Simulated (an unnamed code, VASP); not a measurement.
**Two plane-wave programs on YbBi2IF4**

```
I Yb Bi F
1.0
     3.98984    0.00000    0.00000
     0.00000    3.98984    0.00000
     0.00000    0.00000    9.83098
I Yb Bi F
1 1 2 4
Direct
  0.00000 0.00000 0.50000
  0.00000 0.00000 0.00000
  0.50000 0.50000 0.74290
  0.50000 0.50000 0.25710
  0.50000 0.00000 0.86200
  0.00000 0.50000 0.86200
  0.50000 0.00000 0.13800
  0.00000 0.50000 0.13800
```

Alike in both runs: task single point; functional PBE; k mesh 6 × 6 × 3; occupations fermi-dirac, width 0.0589 eV; no spin polarisation.

|  | VASP | unnamed code |
| --- | --- | --- |
| version | VASP 6.6.1 | unnamed code |
| potentials or method | VASP PAW PBE potentials, release 64 (I, Yb, Bi_d, F) | PAW plane waves |
| plane-wave cutoff (eV) | 600 | 420 |
| valence electrons in the cell | 89 | 99 |

The unnamed code gave:

```
pressure (GPa)                                                : 12.2
traceless stress, the component that is largest in VASP (GPa) : -3.10
rms of the force components (eV/Å)                            : 1.306
```

Problem. Estimate VASP's values.

Solution. Pressure (GPa): 8.3; traceless stress, the component that is largest in VASP (GPa): -3.11; rms of the force components (eV/Å): 1.322.

Atom by atom the forces differ by 0.016 eV/Å (rms over components). One of these differences is far larger than is usual between the two programs; its cause wasn't traced. With one functional, cell and mesh, what is left measures potentials, basis and numerics. VASP's potentials hold 89 valence electrons a cell and the unnamed code's 99, so a difference there can come from the potentials and not from the codes.

Neither program's run includes spin-orbit coupling.
